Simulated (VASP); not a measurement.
# Zn4Se3 (P-43m) in VASP: further runs

The runs below take Zn4Se3 through single point, with PBE.

All numbers are computed with VASP 6.6.1; they aren't measurements. Logs are shortened: lines on timing, memory, paths and dates and some standing lists are left out, and cuts for length are marked.

### Step 1. The cell of the first run

It takes space group P-43m (No. 215, cubic). Conventional cell: a = 5.670 Å, b = 5.670 Å, c = 5.670 Å, α = 90.00°, β = 90.00°, γ = 90.00°. Within 3.2 Å of Zn (site symmetry 3m) lie 3 Se at 2.46 Å. Se (site symmetry -42m) has 4 Zn at 2.46 Å within 3.2 Å.

### Step 2. Single point, PBE, collinear spin

INCAR

```
ALGO = Normal
EDIFF = 1E-6
ENCUT = 500
GGA = PE
GGA_COMPAT = F
ISIF = 2
ISMEAR = -1
ISPIN = 2
LASPH = T
LCHARG = T
LELF = T
LORBIT = 11
LREAL = F
LVHAR = T
LWAVE = F
MAGMOM = 0.5 0.5 0.5 0.5 0 0 0
NBANDS = 46
NELECT = 67.0
NELM = 200
PREC = Accurate
SIGMA = 0.01
```

KPOINTS

```
k-points
0
Gamma
  1 1 1
```

POSCAR

```
Zn4Se3
1.0
    5.6700000000      0.0000000000      0.0000000000
    0.0000000000      5.6700000000      0.0000000000
    0.0000000000      0.0000000000      5.6700000000
Zn Se
4 3
Direct
    0.0000000000      0.0000000000      0.0000000000
    0.0000000000      0.5000000000      0.5000000000
    0.5000000000      0.0000000000      0.5000000000
    0.5000000000      0.5000000000      0.0000000000
    0.2500000000      0.7500000000      0.7500000000
    0.7500000000      0.2500000000      0.7500000000
    0.7500000000      0.7500000000      0.2500000000
```

Potentials or basis: VASP PAW PBE potentials, release 64 (Zn, Se).

The run is started by

```bash
$ cat potpaw_PBE.64/Zn/POTCAR potpaw_PBE.64/Se/POTCAR > POTCAR
$ mpirun -np 1 vasp_gam > vasp.out
```

OUTCAR:

```text
EDIFF = 1E-6
   ENCUT = 500
   GGA = PE
   ISIF = 2
   ISMEAR = -1
   ISPIN = 2
   LASPH = T
   LORBIT = 11
   LREAL = F
   NELECT = 67.0
   NELM = 200
   PREC = Accurate

 ion  position               nearest neighbor table
   1  0.000  0.000  0.000-   5 2.46   6 2.46   7 2.46
   2  0.000  0.500  0.500-   5 2.46   6 2.46   7 2.46
   3  0.500  0.000  0.500-   5 2.46   6 2.46   7 2.46
   4  0.500  0.500  0.000-   5 2.46   6 2.46   7 2.46
   5  0.250  0.750  0.750-   1 2.46   2 2.46   3 2.46   4 2.46
   6  0.750  0.250  0.750-   1 2.46   2 2.46   3 2.46   4 2.46
   7  0.750  0.750  0.250-   1 2.46   2 2.46   3 2.46   4 2.46

  LATTYP: Found a simple cubic cell.
 ALAT       =     5.6700000000

  Lattice vectors:

 A1 = (   5.6700000000,   0.0000000000,   0.0000000000)
 A2 = (   0.0000000000,   5.6700000000,   0.0000000000)
 A3 = (   0.0000000000,   0.0000000000,   5.6700000000)

Analysis of symmetry for initial positions (statically):
=====================================================================
 Subroutine PRICEL returns:
 Original cell was already a primitive cell.

 Routine SETGRP: Setting up the symmetry group for a
 simple cubic supercell.

 Subroutine GETGRP returns: Found 24 space group operations
 (whereof  6 operations were pure point group operations)
 out of a pool of 48 trial point group operations.

The static configuration has the point symmetry C_3v.
 The point group associated with its full space group is T_d .

Analysis of symmetry for dynamics (positions and initial velocities):
=====================================================================
 Subroutine PRICEL returns:
 Original cell was already a primitive cell.

 Routine SETGRP: Setting up the symmetry group for a
 simple cubic supercell.

 Subroutine GETGRP returns: Found 24 space group operations
 (whereof  6 operations were pure point group operations)
 out of a pool of 48 trial point group operations.

The dynamic configuration has the point symmetry C_3v.
 The point group associated with its full space group is T_d .

Analysis of structural, dynamic, and magnetic symmetry:
=====================================================================
 Subroutine PRICEL returns:
 Original cell was already a primitive cell.

 Routine SETGRP: Setting up the symmetry group for a
 simple cubic supercell.

 Subroutine GETGRP returns: Found 24 space group operations
 (whereof  6 operations were pure point group operations)
 out of a pool of 48 trial point group operations.

The overall configuration has the point symmetry C_3v.
 The point group associated with its full space group is T_d .

 Subroutine INISYM returns: Found 24 space group operations
 (whereof  6 operations are pure point group operations),
 and found     1 'primitive' translations

----------------------------------------------------------------------------------------

                                     Primitive cell

  volume of cell :     182.2843

  direct lattice vectors                    reciprocal lattice vectors
     5.670000000  0.000000000  0.000000000     0.176366843  0.000000000  0.000000000
     0.000000000  5.670000000  0.000000000     0.000000000  0.176366843  0.000000000
     0.000000000  0.000000000  5.670000000     0.000000000  0.000000000  0.176366843

  length of vectors
     5.670000000  5.670000000  5.670000000     0.176366843  0.176366843  0.176366843

  position of ions in fractional coordinates (direct lattice)
     0.000000000  0.000000000  0.000000000
     0.000000000  0.500000000  0.500000000
     0.500000000  0.000000000  0.500000000
     0.500000000  0.500000000  0.000000000
     0.250000000  0.750000000  0.750000000
     0.750000000  0.250000000  0.750000000
     0.750000000  0.750000000  0.250000000

  ion indices of the primitive-cell ions
   primitive index   ion index
                 1           1
                 2           2
                 3           3
                 4           4
                 5           5
                 6           6
                 7           7

----------------------------------------------------------------------------------------

 KPOINTS: k-points

Automatic generation of k-mesh.
 Grid dimensions read from file:
 generate k-points for:    1    1    1

 Generating k-lattice:

  Cartesian coordinates                     Fractional coordinates (reciprocal lattice)
     0.176366843  0.000000000  0.000000000     1.000000000  0.000000000  0.000000000
     0.000000000  0.176366843  0.000000000     0.000000000  1.000000000  0.000000000
     0.000000000  0.000000000  0.176366843     0.000000000  0.000000000  1.000000000

  Length of vectors
     0.176366843  0.176366843  0.176366843

  Shift w.r.t. Gamma in fractional coordinates (k-lattice)
     0.000000000  0.000000000  0.000000000

 Subroutine IBZKPT returns following result:
 ===========================================

 Found      1 irreducible k-points:

 Following reciprocal coordinates:
            Coordinates               Weight
  0.000000  0.000000  0.000000      1.000000
   k-points           NKPTS =      1   k-points in BZ     NKDIM =      1   number of bands    NBANDS=     46
   number of dos      NEDOS =    301   number of ions     NIONS =      7
   total plane-waves  NPLWV =  74088
   dimension x,y,z NGX =    42 NGY =   42 NGZ =   42
   dimension x,y,z NGXF=    84 NGYF=   84 NGZF=   84
   ions per type =               4   3
   NGX,Y,Z   is equivalent  to a cutoff of  12.31, 12.31, 12.31 a.u.
   NGXF,Y,Z  is equivalent  to a cutoff of  24.63, 24.63, 24.63 a.u.
 SYSTEM =  unknown system
   PREC   = accura    normal or accurate (medium, high low for compatibility)
   ISTART =      0    job   : 0-new  1-cont  2-samecut
   ICHARG =      2    charge: 1-file 2-atom 10-const
   ISPIN  =      2    spin polarized calculation?
   LNONCOLLINEAR =      F non collinear calculations
   LSORBIT =      F    spin-orbit coupling
   LASPH  =      T    aspherical Exc in radial PAW
   ENCUT  =  500.0 eV  36.75 Ry    6.06 a.u.  10.34 10.34 10.34*2*pi/ulx,y,z
   NELM   =    200;   NELMIN=  2; NELMDL= -5     # of ELM steps
   EDIFF  = 0.1E-05   stopping-criterion for ELM
   LREAL  =      F    real-space projection
   EDIFFG = 0.1E-04   stopping-criterion for IOM
   NSW    =      0    number of steps for IOM
   IBRION =     -1    ionic relax: 0-MD 1-quasi-New 2-CG
   NFREE  =      0    steps in history (QN), initial steepest desc. (CG)
   ISIF   =      2    stress and relaxation
   ISYM   =      2    0-nonsym 1-usesym 2-fastsym
   POTIM  = 0.5000    time-step for ionic-motion
   TEBEG  =    0.0;   TEEND  =   0.0 temperature during run
   PSTRESS=    0.0 pullay stress
   NELECT =      67.0000    total number of electrons
   NUPDOWN=      -1.0000    fix difference up-down
   EMIN   =  10.00;   EMAX   =-10.00  energy-range for DOS
   EFERMI =   0.00;   METHOD = LEGACY
   ISMEAR =    -1;   SIGMA  =   0.01  broadening in eV -4-tet -1-fermi 0-gaus
   EFERMI_NEDOS =   21; number of points for ismear=-14 and -15
   IALGO  =     38    algorithm
   IMIX   =      4    mixing-type and parameters
     AMIX     =   0.40;   BMIX     =  1.00
     AMIX_MAG =   1.60;   BMIX_MAG =  1.00
  volume/ion in A,a.u.               =      26.04       175.73
  Fermi-wavevector in a.u.,A,eV,Ry     =   1.172690  2.216064 18.710770  1.375203
  Thomas-Fermi vector in A             =   2.309115
   LORBIT       =     11    0 simple, 1 ext, 2 COOP (PROOUT), +10 PAW based schemes
   GGA     = PE    functional components
   LHFCALC =     F    Hartree Fock is set to
   AEXX    =    0.0000 exact exchange contribution
   IVDW    =     0    specifies the selected vdW correction
   LEPSILON=     F    determine dielectric tensor
   LRPA    =     F    only Hartree local field effects (RPA)
 spin polarized calculation
  energy-cutoff  :      500.00
  volume of cell :      182.28
 maximum number of plane-waves:      2313
 NGX is ok and might be reduce to    42

 number of electron      67.0000074 magnetization       0.9999866

 Free energy of the ion-electron system (eV)
  ---------------------------------------------------
  ext. energy  EPLUGINS =         0.00000000
  ---------------------------------------------------
  free energy    TOTEN  =       -13.53436198 eV

  energy without entropy =      -13.53436198  energy(sigma->0) =      -13.53436198

 E-fermi :   3.0690     XC(G=0):  -8.8623

 val. band max:        2.8163995702   @ k =   0.0000   0.0000   0.0000
 cond. band min:       3.6950767069   @ k =   0.0000   0.0000   0.0000
 fundamental gap:      0.8786771366
 Fermi energy:         3.0689558294

 spin component 1

 k-point     1 :       0.0000    0.0000    0.0000
  band No.  band energies     occupation
      1     -12.3607      1.00000
      2     -11.5163      1.00000
      3     -11.5163      1.00000
      4      -6.0357      1.00000
      5      -6.0357      1.00000
      6      -6.0357      1.00000
[... 37 lines left out ...]
     44       7.0364      0.00000
     45       7.0364      0.00000
 Fermi energy:         3.0689558294

 spin component 2

 k-point     1 :       0.0000    0.0000    0.0000
  band No.  band energies     occupation
      1     -12.2978      1.00000
      2     -11.4785      1.00000
      3     -11.4785      1.00000
      4      -6.0235      1.00000
      5      -6.0235      1.00000
      6      -6.0235      1.00000
[... 37 lines left out ...]
     44       7.0774      0.00000
     45       7.0774      0.00000
 [bands above 45 left out]

------------------------ aborting loop because EDIFF is reached ----------------------------------------

  FORCE on cell =-STRESS in cart. coord.  units (eV):
  Direction    XX          YY          ZZ          XY          YZ          ZX
  --------------------------------------------------------------------------------------
  -------------------------------------------------------------------------------------
  Total        9.5672639      9.5672639      9.5672639     -0.0000000      0.0000000      0.0000000
  in kB       84.0909309     84.0909309     84.0909309     -0.0000000      0.0000000      0.0000000
  external PRESSURE =      84.0909309 kB  Pullay stress =       0.0000000 kB

 VOLUME and BASIS-vectors are now :
 -----------------------------------------------------------------------------
  energy-cutoff  :      500.00
  volume of cell :      182.28
      direct lattice vectors                 reciprocal lattice vectors
     5.670000000  0.000000000  0.000000000     0.176366843  0.000000000  0.000000000
     0.000000000  5.670000000  0.000000000     0.000000000  0.176366843  0.000000000
     0.000000000  0.000000000  5.670000000     0.000000000  0.000000000  0.176366843

 POSITION                                       TOTAL-FORCE (eV/Angst)
 -----------------------------------------------------------------------------------
      0.00000      0.00000      0.00000        -0.524918     -0.524918     -0.524918
      0.00000      2.83500      2.83500        -0.524918      0.524918      0.524918
      2.83500      0.00000      2.83500         0.524918     -0.524918      0.524918
      2.83500      2.83500      0.00000         0.524918      0.524918     -0.524918
      1.41750      4.25250      4.25250        -0.000000      0.000000     -0.000000
      4.25250      1.41750      4.25250         0.000000      0.000000      0.000000
      4.25250      4.25250      1.41750        -0.000000      0.000000      0.000000
 -----------------------------------------------------------------------------------
    total drift:                                0.000000     -0.000000     -0.000000

  FREE ENERGIE OF THE ION-ELECTRON SYSTEM (eV)
  ---------------------------------------------------
  free  energy   TOTEN  =       -13.5343619755 eV

  energy  without entropy=      -13.5343619755  energy(sigma->0) =      -13.53436198

 total charge

# of ion       s       p       d       tot
------------------------------------------
    1        0.573   0.397   9.760  10.730
    2        0.573   0.397   9.760  10.730
    3        0.573   0.397   9.760  10.730
    4        0.573   0.397   9.760  10.730
    5        1.481   2.438   0.033   3.951
    6        1.481   2.438   0.033   3.951
    7        1.481   2.438   0.033   3.951
--------------------------------------------------
tot          6.735   8.900  39.140  54.776

 magnetization (x)

# of ion       s       p       d       tot
------------------------------------------
    1        0.021   0.028   0.003   0.053
    2        0.021   0.028   0.003   0.053
    3        0.021   0.028   0.003   0.053
    4        0.021   0.028   0.003   0.053
    5        0.032  -0.011   0.010   0.031
    6        0.032  -0.011   0.010   0.031
    7        0.032  -0.011   0.010   0.031
--------------------------------------------------
tot          0.180   0.080   0.043   0.302
```

Wall time 30 s (1 thread of Intel Xeon 8481C, shared host); peak memory 0.28 GiB.

Results:

| Quantity | Value |
| --- | --- |
| Free energy | -13.5344 eV |
| Net moment | 1.00 μB per cell |
| Site moments | Zn +0.05; Se +0.03 μB |
| Valence electrons inside the program's atomic spheres | Zn 10.73; Se 3.95 |

Levels at points of the mesh, in eV from the Fermi level:
Spin up:
```
           k point  band 30  band 31  band 32  band 33  band 34  band 35  band 36  band 37  band 38  band 39
(0.00, 0.00, 0.00)    -3.84    -3.30    -3.30    -3.30    -0.25     0.63     0.63     0.70     0.70     0.70
```
Spin down:
| k point | band 29 | band 30 | band 31 | band 32 | band 33 | band 34 | band 35 | band 36 | band 37 | band 38 |
| --- | --- | --- | --- | --- | --- | --- | --- | --- | --- | --- |
| (0.00, 0.00, 0.00) | -4.68 | -3.81 | -3.23 | -3.23 | -3.23 | 0.63 | 0.63 | 0.74 | 0.76 | 0.76 |

Caveat: the k points lie up to 1.11 Å⁻¹ apart, too coarse for converged energies, forces and pressures; the cell carries a net charge on a neutralising background, which shifts energy and pressure; the cell is charged against a uniform background, so pressure and absolute levels hang on convention.

### Step 3. Single point, PBE, collinear spin

INCAR

```
SYSTEM = Zn4Se3
  PREC = Accurate
  ENCUT = 500
  EDIFF = 1E-6
  ISMEAR = -1
  SIGMA = 0.01
  LREAL = .False.
  LASPH = .True.
  NELM = 200
  ALGO = Normal
  ISIF = 2
  LWAVE = .False.
  LCHARG = .False.
  ISPIN = 2
  MAGMOM = 0.5 0.5 0.5 0.5 0 0 0
  LORBIT = 11
  GGA = PE
  NELECT = 67.0
  NBANDS = 46
  GGA_COMPAT = .False.
```

KPOINTS

```
regular mesh
0
Gamma
  1 1 1
  0 0 0
```

POSCAR is that of step 2.

Potentials or basis: VASP PAW PBE potentials, release 64 (Zn, Se).

The run is started by

```bash
$ cat potpaw_PBE.64/Zn/POTCAR potpaw_PBE.64/Se/POTCAR > POTCAR
$ mpirun -np 1 vasp_gam > vasp.out
```

OUTCAR:

```text
SYSTEM = Zn4Se3
   PREC = Accurate
   ENCUT = 500
   EDIFF = 1E-6
   ISMEAR = -1
   LREAL = .False.
   LASPH = .True.
   NELM = 200
   ISIF = 2
   ISPIN = 2
   LORBIT = 11
   GGA = PE
   NELECT = 67.0

 ion  position               nearest neighbor table
   1  0.000  0.000  0.000-   5 2.46   6 2.46   7 2.46
   2  0.000  0.500  0.500-   5 2.46   6 2.46   7 2.46
   3  0.500  0.000  0.500-   5 2.46   6 2.46   7 2.46
   4  0.500  0.500  0.000-   5 2.46   6 2.46   7 2.46
   5  0.250  0.750  0.750-   1 2.46   2 2.46   3 2.46   4 2.46
   6  0.750  0.250  0.750-   1 2.46   2 2.46   3 2.46   4 2.46
   7  0.750  0.750  0.250-   1 2.46   2 2.46   3 2.46   4 2.46

  LATTYP: Found a simple cubic cell.
 ALAT       =     5.6700000000

  Lattice vectors:

 A1 = (   5.6700000000,   0.0000000000,   0.0000000000)
 A2 = (   0.0000000000,   5.6700000000,   0.0000000000)
 A3 = (   0.0000000000,   0.0000000000,   5.6700000000)

Analysis of symmetry for initial positions (statically):
=====================================================================
[... 291 lines left out ...]
  in kB       84.0909309     84.0909309     84.0909309     -0.0000000      0.0000000      0.0000000
  external PRESSURE =      84.0909309 kB  Pullay stress =       0.0000000 kB

 VOLUME and BASIS-vectors are now :
 -----------------------------------------------------------------------------
  energy-cutoff  :      500.00
  volume of cell :      182.28
      direct lattice vectors                 reciprocal lattice vectors
     5.670000000  0.000000000  0.000000000     0.176366843  0.000000000  0.000000000
     0.000000000  5.670000000  0.000000000     0.000000000  0.176366843  0.000000000
     0.000000000  0.000000000  5.670000000     0.000000000  0.000000000  0.176366843

 POSITION                                       TOTAL-FORCE (eV/Angst)
 -----------------------------------------------------------------------------------
      0.00000      0.00000      0.00000        -0.524918     -0.524918     -0.524918
      0.00000      2.83500      2.83500        -0.524918      0.524918      0.524918
      2.83500      0.00000      2.83500         0.524918     -0.524918      0.524918
      2.83500      2.83500      0.00000         0.524918      0.524918     -0.524918
      1.41750      4.25250      4.25250        -0.000000      0.000000     -0.000000
      4.25250      1.41750      4.25250         0.000000      0.000000      0.000000
      4.25250      4.25250      1.41750        -0.000000      0.000000      0.000000
 -----------------------------------------------------------------------------------
    total drift:                                0.000000     -0.000000     -0.000000

  FREE ENERGIE OF THE ION-ELECTRON SYSTEM (eV)
  ---------------------------------------------------
  free  energy   TOTEN  =       -13.5343619755 eV

  energy  without entropy=      -13.5343619755  energy(sigma->0) =      -13.53436198

 total charge

# of ion       s       p       d       tot
------------------------------------------
    1        0.573   0.397   9.760  10.730
    2        0.573   0.397   9.760  10.730
    3        0.573   0.397   9.760  10.730
    4        0.573   0.397   9.760  10.730
    5        1.481   2.438   0.033   3.951
    6        1.481   2.438   0.033   3.951
    7        1.481   2.438   0.033   3.951
--------------------------------------------------
tot          6.735   8.900  39.140  54.776

 magnetization (x)

# of ion       s       p       d       tot
------------------------------------------
    1        0.021   0.028   0.003   0.053
    2        0.021   0.028   0.003   0.053
    3        0.021   0.028   0.003   0.053
    4        0.021   0.028   0.003   0.053
    5        0.032  -0.011   0.010   0.031
    6        0.032  -0.011   0.010   0.031
    7        0.032  -0.011   0.010   0.031
--------------------------------------------------
tot          0.180   0.080   0.043   0.302
```

Run time: 24 s. Hardware: 1 thread of Intel Xeon 8481C, shared host; peak memory 0.28 GiB.

What came out:

- Free energy: -13.5344 eV
- Net moment: 1.00 μB per cell
- Site moments: Zn +0.05; Se +0.03 μB
- Valence electrons inside the program's atomic spheres: Zn 10.73; Se 3.95

Levels at points of the mesh, in eV from the Fermi level:
Spin up:
```tsv
k point	band 30	band 31	band 32	band 33	band 34	band 35	band 36	band 37	band 38	band 39
(0.00, 0.00, 0.00)	-3.84	-3.30	-3.30	-3.30	-0.25	0.63	0.63	0.70	0.70	0.70
```
Spin down:
```csv
k point,band 29,band 30,band 31,band 32,band 33,band 34,band 35,band 36,band 37,band 38
"(0.00, 0.00, 0.00)",-4.68,-3.81,-3.23,-3.23,-3.23,0.63,0.63,0.74,0.76,0.76
```

Caveat: the k points lie up to 1.11 Å⁻¹ apart, too coarse for converged energies, forces and pressures; the cell carries a net charge on a neutralising background, which shifts energy and pressure; the cell is charged against a uniform background, so pressure and absolute levels hang on convention.
